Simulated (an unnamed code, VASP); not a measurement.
# K: VASP beside the unnamed code

File INCAR:

```
SYSTEM = K
PREC = Accurate
ENCUT = 600
EDIFF = 1E-6
ISMEAR = 0
SIGMA = 0.1
LREAL = .FALSE.
LASPH = .TRUE.
NELM = 60
ALGO = Fast
ISIF = 3
LWAVE = .FALSE.
LCHARG = .FALSE.
GGA = PE
IBRION = 2
NSW = 90
EDIFFG = -0.04
```

File KPOINTS:

```
regular mesh
0
G
  4 4 4
  0 0 0
```

POSCAR

```
K
1.0
   -3.6761753600      3.6761753600      3.6761753600
    3.6761753600     -3.6761753600      3.6761753600
    3.6761753600      3.6761753600     -3.6761753600
K
3
Direct
    0.0000000000      0.5000000000      0.5000000000
    0.5000000000      0.0000000000      0.5000000000
    0.5000000000      0.5000000000      0.0000000000
```

Input for the unnamed code:

```yaml
crystal:
  lattice:
    - [-3.67617536, 3.67617536, 3.67617536]
    - [3.67617536, -3.67617536, 3.67617536]
    - [3.67617536, 3.67617536, -3.67617536]
  atoms:
    - { symbol: K, position: [0.0, 0.5, 0.5] }
    - { symbol: K, position: [0.5, 0.0, 0.5] }
    - { symbol: K, position: [0.5, 0.5, 0.0] }
basis:
  ecutwfc: 420
kpoints:
  mp_grid: { grid: [4, 4, 4] }
hamiltonian:
  xc: pbe
scf:
  occupations: { method: gaussian, width: 0.1 }
  lower_state_search: "off"
output:
  forces: true
  stress: true
  eigenvalues: true
relax:
  adjacent_minimum: "off"
  f_tol: 0.04
  max_steps: 70
  cell: { stress_tol: 0.4 }
```

Alike in both runs: task relaxation of cell and atoms; functional PBE; k mesh 4 × 4 × 4; occupations gaussian, width 0.1 eV; no spin polarisation.

```csv
,VASP,unnamed code
version,VASP 6.6.1,unnamed code
potentials or method,"VASP PAW PBE potentials, release 64 (K_sv), cutoff 600 eV","scalar-relativistic, plane waves, PAW"
valence electrons in the cell,27,27
```

```csv
,VASP,unnamed code,unnamed code less VASP
"gap on the k mesh at the Fermi level, each at its own relaxed structure (eV)",none,none,-
relaxed volume (Å³/atom),93.43,90.85,-2.587
relaxed cell length with the largest relative difference (Å),7.141,7.074,-0.0665
```

A gap of «none» marks a metal or a gap that the smearing closes.

Noted on VASP's run: the volume moved by over 15 %.

How long it took:

|  | VASP | unnamed code |
| --- | --- | --- |
| wall time | not given | 21 s |
| run on | 1 core | 1 thread |
| processor | virtual AMD Turin | Intel Xeon at 2.5 GHz (Skylake/Cascade Lake) |
| launch command | `mpirun -np 1 vasp_std > vasp.out` | `dft run input.yaml --threads 1 --pin off --max-ram 2560MiB --backend cpu --events-out ev --progress --plain --runs-dir out` |

Each run was timed once on a host shared with other jobs, which can slow it. The unnamed code's time covers its whole relaxation, of 5 steps. The unnamed code was a development build.
